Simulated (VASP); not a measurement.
Wanted: the native input for a VASP 6.6.1 run.

```
Task                   : single point
Functional             : LDA
Potentials or basis    : VASP PAW LDA potentials, release 64 (Ag, Cl)
Cutoff                 : 500 eV
k mesh                 : 6 × 6 × 6
Occupations            : gaussian, width 0.1 eV
Spin                   : no spin polarisation
Dipole correction      : no
Further INCAR settings : ALGO = Normal; EDIFF = 1e-06; NBANDS = 16
```

The structure of AgCl lies in POSCAR:

```
AgCl
1.0
    0.0000000000      2.7731500000      2.7731500000
    2.7731500000      0.0000000000      2.7731500000
    2.7731500000      2.7731500000      0.0000000000
Ag Cl
1 1
Direct
    0.5000000000      0.5000000000      0.5000000000
    0.0000000000      0.0000000000      0.0000000000
```

These files were run (other wordings do the same):

INCAR

```
PREC     = Accurate       # precision mode
ENCUT    = 500            # plane-wave cutoff, eV
EDIFF    = 1E-6           # SCF threshold, eV
ISMEAR   = 0              # smearing method
SIGMA    = 0.1            # smearing width, eV
LREAL    = False          # projectors in reciprocal space
LASPH    = True           # aspherical terms in the spheres
NELM     = 120            # most SCF steps
ALGO     = Normal         # electronic algorithm
ISIF     = 2              # what is computed and relaxed
LWAVE    = False          # write WAVECAR
LCHARG   = True           # write CHGCAR
GGA      = CA             # functional
LELF     = True           # ELF
LVHAR    = True         
NBANDS   = 16             # bands
GGA_COMPAT= False
```

KPOINTS

```
Automatic mesh
0
Gamma
  6 6 6
```

Potentials or basis: VASP PAW LDA potentials, release 64 (Ag, Cl).

Run with:

```console
$ cat potpaw_LDA.64/Ag/POTCAR potpaw_LDA.64/Cl/POTCAR > POTCAR
$ mpirun -np 1 vasp_std > vasp.out
```

It gave:

| Quantity | Value |
| --- | --- |
| Pressure | -5.6 GPa |
| Band gap on the k mesh | 0.64 eV (least direct gap 2.94 eV) |

Caveat: the cell stands under tension; semilocal functionals underestimate gaps, and a narrow one can read as zero.

Wall time 11 s on 1 thread of Intel Xeon 8259CL, with other jobs on the host, peak memory 0.12 GiB.
